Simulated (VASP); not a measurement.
**Cr: single point with PBE**

Cr:

```
CELL_PARAMETERS angstrom
0.00000 1.81105 1.81105
1.81105 0.00000 1.81105
1.81105 1.81105 0.00000
ATOMIC_POSITIONS crystal
Cr 0.00000 0.00000 0.00000
```

```json
{
 "Program": "VASP 6.6.1",
 "Task": "single point",
 "Functional": "PBE",
 "Potentials or basis": "VASP PAW PBE potentials, release 64 (Cr_pv)",
 "Cutoff": "520 eV",
 "k mesh": "26 × 26 × 26",
 "Occupations": "gaussian, width 0.1 eV",
 "Spin": "no spin polarisation",
 "Dipole correction": "no",
 "Further INCAR settings": "ALGO = Normal; EDIFF = 1e-07; NBANDS = 12"
}
```

| Property | Result |
| --- | --- |
| Pressure | -0.5 GPa |
| Band gap on the k mesh | zero (band 6 reaches 12.83 eV, above the bottom of band 7 at 9.90 eV) |

Levels at points of the mesh, in eV from the Fermi level:
```csv
k point,band 3,band 4,band 5,band 6,band 7,band 8,band 9,band 10
"(0.00, 0.00, 0.00)",-42.36,-7.50,-0.42,-0.42,-0.42,1.34,1.34,7.53
"(0.50, 0.00, 0.00)",-42.47,-3.89,-0.54,-0.54,0.83,2.53,2.53,7.52
"(0.50, 0.50, 0.00)",-42.66,-4.10,-3.26,2.50,2.85,2.85,3.71,7.52
```

Wall time 60 s on 1 thread of Intel(R) Xeon(R) Platinum 8488C (Sapphire Rapids) (shared host), peak memory 0.18 GiB.

Caveat: the run has no spin polarisation. Spin polarisation is off, so any magnetic state and its effect on volume and gap are missing.
